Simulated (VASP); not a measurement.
A run of VASP 6.6.1 is set up as follows.

INCAR

```
PREC = Accurate
ENCUT = 520
EDIFF = 1E-7
ISMEAR = 0
SIGMA = 0.1
LREAL = False
LASPH = True
NELM = 60
ALGO = Normal
ISIF = 2
LWAVE = False
LCHARG = False
GGA = CA
NBANDS = 17
```

File KPOINTS:

```
Automatic mesh
0
Gamma
  6 6 6
```

POSCAR

```
CaPd
1.0
    3.5266000000     -0.0736600000     -0.0607900000
   -0.0736600000      3.5329100000      0.0003500000
   -0.0607900000      0.0003500000      3.4657800000
Ca Pd
1 1
Direct
    0.0068797026      0.9841053442      0.0333603725
    0.5180900000      0.5085300000      0.4908600000
```

Potentials or basis: VASP PAW LDA potentials, release 64 (Ca_sv, Pd).

Launch:

```console
$ cat potpaw_LDA.64/Ca_sv/POTCAR potpaw_LDA.64/Pd/POTCAR > POTCAR
$ mpirun -np 1 vasp_std > vasp.out
```

Task: Predict the largest force.

Result: 0.376 eV/Å.

Task: Predict the pressure.

Result: -3.8 GPa.

Stress tensor (GPa, compression positive):
```
-3.27  1.10  0.64
 1.10 -3.43 -0.15
 0.64 -0.15 -4.61
```

Caveat: the cell stands under tension.

Time and hardware: the LDA single point behind this (2 atoms in its input) needed 51 s of wall time on one MPI rank of Intel Xeon Platinum 8259CL (Skylake/Cascade Lake). The host was shared with other jobs.
